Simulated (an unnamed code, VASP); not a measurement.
NaB in VASP and in the unnamed code

```
CELL_PARAMETERS angstrom
6.11631 0.00000 -0.55035
0.00000 3.36237 0.00000
-2.56238 0.00000 6.96809
ATOMIC_POSITIONS crystal
Na 0.73918 0.50000 0.87257
Na 0.26079 0.50000 0.62741
Na 0.73409 0.50000 0.30610
Na 0.26594 0.50000 0.19391
B 0.41422 0.00000 0.97237
B 0.13238 0.00000 0.84006
B 0.58579 0.00000 0.52763
B 0.86762 0.00000 0.65995
```

Change from the starting cell: the structure that the rattled cell fell into.

Alike in both runs: functional PBE; k mesh 4 × 6 × 4; occupations gaussian, width 0.1 eV; no spin polarisation.

The unnamed code relaxed the structure, and its values are those at the end. VASP's run is a single point on that final structure, the one shown.

```csv
,VASP,unnamed code
version,VASP 6.6.1,unnamed code
potentials or method,"VASP PAW PBE potentials, release 64 (Na_pv, B), cutoff 520 eV","scalar-relativistic, plane waves, PAW"
valence electrons in the cell,40,48
```

```csv
,VASP,unnamed code,unnamed code less VASP
gap on the k mesh at the Fermi level (eV),none,none,-
pressure (GPa),0.2,0.2,-0.03
rms of the force components (eV/Å),0.006,0.007,+0.0008
```

A gap of «none» marks a metal or a gap that the smearing closes. VASP's potentials hold 40 valence electrons a cell and the unnamed code's 48, so a difference there can come from the potentials and not from the codes.

Time and hardware:

|  | VASP | unnamed code |
| --- | --- | --- |
| wall time | not given | 110 s |
| run on | 1 core | 1 thread |
| processor | AMD EPYC 7R43 (Zen 3) | Arm Neoverse V1 |
| launch command | `mpirun -np 1 vasp_std > vasp.out` | `dft run input.yaml --threads 1 --pin off --max-ram 2560MiB --backend cpu --events-out ev --progress --plain --runs-dir out` |

Each time is that of a single run on a shared host, so it is rough. The unnamed code's time covers its whole relaxation, of 7 steps. The unnamed code was a development build.
